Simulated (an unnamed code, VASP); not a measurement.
## HfC2: VASP beside the unnamed code

```xyz
3
Lattice="3.0036 0.0000 0.0000 -1.5018 2.6012 0.0000 0.0000 0.0000 5.8603" Properties=species:S:1:pos:R:3 pbc="T T T"
Hf    0.0000    0.0000    2.9302
C     0.0000    0.0000    5.2364
C     0.0000    0.0000    0.6239
```

Alike in both runs: task relaxation of cell and atoms; functional PBE; k mesh 6 × 6 × 4; occupations gaussian, width 0.1 eV; no spin polarisation.

```csv
,VASP,unnamed code
version,VASP 6.6.1,unnamed code
potentials or method,"VASP PAW PBE potentials, release 64 (Hf_pv, C), cutoff 600 eV","scalar-relativistic, plane waves, PAW"
valence electrons in the cell,18,34
```

The unnamed code gave:

- gap on the k mesh at the Fermi level, each at its own relaxed structure (eV): none
- relaxed volume (Å³/atom): 19.52
- relaxed length of the cell vector where the two differ most in proportion (Å): 3.471

Estimate VASP's values.

gap on the k mesh at the Fermi level, each at its own relaxed structure (eV): none; relaxed volume (Å³/atom): 19.24; relaxed length of the cell vector where the two differ most in proportion (Å): 3.447.

A gap of «none» marks a metal or a gap that the smearing closes. VASP's potentials hold 18 valence electrons a cell and the unnamed code's 34, so a difference there can come from the potentials and not from the codes.

The k mesh is coarse, so the values compare programs but aren't converged. Neither program's run includes spin-orbit coupling. Noted on VASP's run: the volume moved by over 15 %.

Run times:

|  | VASP | unnamed code |
| --- | --- | --- |
| wall time | not given | 43 s |
| run on | 1 core | 1 thread |
| processor | Intel Xeon 8259CL | Intel Xeon at 2.5 GHz (Skylake/Cascade Lake) |
| launch command | `mpirun -np 1 vasp_std > vasp.out` | `dft run input.yaml --threads 1 --pin off --max-ram 2560MiB --backend cpu --events-out ev --progress --plain --runs-dir out` |

Each run was timed once on a host shared with other jobs, which can slow it. The unnamed code's time covers its whole relaxation, of 10 steps. The unnamed code was a development build.
